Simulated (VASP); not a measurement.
Runs of VASP 6.6.1 on Nb. The structure is that of space group Fm-3m (No. 225), or close to it. The cells are those of the table. 

```tsv
task	cell	cutoff (eV)	gap on the mesh (eV)	pressure (GPa)
single point	a = 2.961, b = 2.961, c = 2.991 Å, angles 59.7, 59.7, 60.7°, 1 atom	500	none	-3.9
electric field gradients	a = 2.976, b = 2.976, c = 2.991 Å, angles 59.8, 59.8, 60.3°, 1 atom	400	none	-6.0
electric field gradients	a = 3.006, b = 3.006, c = 3.021 Å, angles 59.8, 59.8, 60.3°, 1 atom	400	none	-10.4
electric field gradients	a = 3.037 Å, angles 58.0°, 1 atom	400	none	(b)
electric field gradients	a = 2.976, b = 2.976, c = 2.961 Å, angles 60.2, 60.2, 59.7°, 1 atom	400	none	-4.4
electric field gradients	a = 2.947 Å, angles 62.0°, 1 atom	400	none	(a)
electric field gradients	a = 2.947, b = 2.947, c = 2.901 Å, angles 60.5, 60.5, 59.0°, 1 atom	400	none	2.5
electric field gradients	a = 2.961, b = 2.961, c = 2.991 Å, angles 59.7, 59.7, 60.7°, 1 atom	400	none	-4.4
```

Alike in all rows: level PBEsol; potentials or basis VASP PAW PBE potentials, release 64 (Nb_sv); no spin polarisation; k mesh 13 × 13 × 13; smearing fermi-dirac 0.08 eV.

Problem. Estimate the missing entries.

Solution. (a) -7.7; (b) -7.5.

Caveats: the PAW data sets were made with another functional, which shifts forces and pressure a little; the cell stands under tension (at least some runs); the stress differs along the axes, from -8 to -2 GPa (at least some runs); the stress differs along the axes, from -0 to 8 GPa (at least some runs); the stress differs along the axes, from -8 to -3 GPa (at least some runs).

A k mesh can miss the band edges, and the runs leave out spin-orbit coupling on Nb.

A gap of «none» marks levels without a gap at the run's occupations.

Time and hardware: 8 timed runs behind this took 20 to 42 s of wall time each (median 30 s), on one MPI rank of Intel Xeon (Emerald Rapids) or Intel Xeon 8481C. Among them: PBEsol single point, 31 s. Launch command: `mpirun -np 1 vasp_std > vasp.out`. The hosts were shared with other jobs.
